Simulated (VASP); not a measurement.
Write the native input for VASP 6.6.1 that does the following.

```
Task                   : single point
Functional             : PBE
Potentials or basis    : VASP PAW PBE potentials, release 64 (Mo_sv, S)
Cutoff                 : 400 eV
k mesh                 : 12 × 12 × 1
Occupations            : fermi-dirac, width 0.02 eV
Spin                   : no spin polarisation
Dipole correction      : yes
Further INCAR settings : ALGO = Normal; EDIFF = 1e-06; NBANDS = 20; NELMDL = -8
```

The structure of MoS2 lies in POSCAR:

```
MoS2
1.0
    3.0565151163      0.0000000000      0.0000000000
   -1.5282575581      2.6470197378      0.0000000000
    0.0000000000      0.0000000000     30.5725179208
Mo S
1 2
Direct
    0.3333333333      0.6666666667      0.2943820337
    0.6666666667      0.3333333333      0.3465724387
    0.6666666667      0.3333333333      0.2421916287
```

This cell differs from its parent crystal: strain -4.0%.

One way to write it, as run:

INCAR

```
PREC = Accurate
ENCUT = 400
EDIFF = 1E-6
ISMEAR = -1
SIGMA = 0.02
LREAL = False
LASPH = True
NELM = 120
ALGO = Normal
ISIF = 2
LWAVE = False
LCHARG = False
LDIPOL = True
IDIPOL = 3
DIPOL = 0.5 0.5 0.294
GGA = PE
NBANDS = 20
GGA_COMPAT = False
NELMDL = -8
```

KPOINTS

```
regular mesh
0
Gamma
  12 12 1
```

Potentials or basis: VASP PAW PBE potentials, release 64 (Mo_sv, S).

Run with:

```console
$ cat potpaw_PBE.64/Mo_sv/POTCAR potpaw_PBE.64/S/POTCAR > POTCAR
$ mpirun -np 1 vasp_std > vasp.out
```

It gave:

```
Largest force          : 0.227 eV/Å
Band gap on the k mesh : 1.77 eV (least direct gap 2.17 eV)
```

Caveat: the cell differs from its parent crystal (strain -4.0%).

It took 2.1 min on 1 thread of Intel Xeon 8481C (shared host), peak memory 0.29 GiB.
